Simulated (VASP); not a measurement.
**Zn2PtO3: single point with PBE**

Crystal: Zn2PtO3.

```
Zn Pt O
1.0
     5.19762    0.00000    0.00000
    -2.59881    4.50127    0.00000
     0.00000    0.00000    2.84185
Zn Pt O
2 1 3
Direct
  0.33333 0.66667 0.50000
  0.66667 0.33333 0.50000
  0.00000 0.00000 0.50000
  0.64465 0.00000 0.00000
  0.00000 0.64465 0.00000
  0.35535 0.35535 0.00000
```

The cell was generated, and may not be a known phase.

| Property | Result |
| --- | --- |
| Program | VASP 6.6.1 |
| Task | single point |
| Functional | PBE |
| Potentials or basis | VASP PAW PBE potentials, release 64 (Zn, Pt, O) |
| Cutoff | 600 eV |
| k mesh | 3 × 3 × 4 |
| Occupations | gaussian, width 0.15 eV |
| Spin | no spin polarisation |
| Dipole correction | no |
| Further INCAR settings | ALGO = Normal; EDIFF = 1e-06; NBANDS = 35 |

The pressure is 0.7 GPa and the largest force is 0.039 eV/Å. The band gap on the k mesh is zero (bands 26 and 27 overlap by 0.67 eV).

Forces on the atoms (eV/Å):
```
Zn   0.000  0.000  0.000
Zn   0.000  0.000  0.000
Pt   0.000  0.000  0.000
O    0.039  0.000  0.000
O   -0.020  0.034  0.000
O   -0.020 -0.034  0.000
```

Stress tensor (GPa, compression positive):
```
1.00 0.00 0.00
0.00 1.00 0.00
0.00 0.00 0.12
```

Levels at points of the mesh, in eV from the Fermi level:
| k point | band 23 | band 24 | band 25 | band 26 | band 27 | band 28 |
| --- | --- | --- | --- | --- | --- | --- |
| (0.00, 0.00, 0.00) | -2.57 | -1.34 | -0.52 | -0.52 | 0.17 | 0.17 |
| (0.00, 0.00, 0.50) | -0.81 | -0.81 | -0.20 | 0.50 | 0.50 | 3.62 |

Wall time 38 s on 1 thread of Intel(R) Xeon(R) Processor (Emerald Rapids) (shared host), peak memory 0.2 GiB.

Caveat: the k points lie up to 0.55 Å⁻¹ apart, too coarse for converged energies and pressures of a metal; spin-orbit coupling is left out, which moves the levels of the heavy elements.
